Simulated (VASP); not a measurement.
Input of a VASP 6.6.1 run:

The input INCAR:

```
PREC = Accurate
ENCUT = 500
EDIFF = 1E-6
ISMEAR = 0
SIGMA = 0.2
LREAL = F
LASPH = T
NELM = 120
ALGO = Normal
ISIF = 2
LWAVE = F
LCHARG = T
GGA = PE
LELF = T
LVHAR = T
NBANDS = 30
GGA_COMPAT = F
```

Contents of KPOINTS:

```
Automatic mesh
0
Gamma
  3 3 3
```

Contents of POSCAR:

```
B3P2
1.0
    7.5873195511      0.0000000000      0.0000000000
    0.0000000000      7.5873195511      0.0000000000
    0.0000000000      0.0000000000      4.6816242710
B P
6 4
Direct
    0.0000000000      0.5000000000      0.6699135656
    0.5000000000      0.0000000000      0.6699135656
    0.0000000000      0.5000000000      0.3300864344
    0.5000000000      0.0000000000      0.3300864344
    0.0000000000      0.5000000000      0.0000000000
    0.5000000000      0.0000000000      0.0000000000
    0.2971735065      0.5000000000      0.0000000000
    0.7028264935      0.5000000000      0.0000000000
    0.5000000000      0.2971735065      0.0000000000
    0.5000000000      0.7028264935      0.0000000000
```

Potentials or basis: VASP PAW PBE potentials, release 64 (B, P).

The run is started by

```sh
$ cat potpaw_PBE.64/B/POTCAR potpaw_PBE.64/P/POTCAR > POTCAR
$ mpirun -np 1 vasp_std > vasp.out
```

(1) What does it give for the pressure?

(2) Estimate the largest force.

(3) Predict the band gap on the k mesh.

Results:

(1) 0.0 GPa.

(2) 0.027 eV/Å.

(3) 0.38 eV (least direct gap 0.51 eV).

Caveat: the k points lie up to 0.45 Å⁻¹ apart.

Cost: the PBE single point behind this (10 atoms in its input) took 57 s (wall time) on one MPI rank of Intel Xeon 8481C. The host was shared with other jobs, which can slow a run.
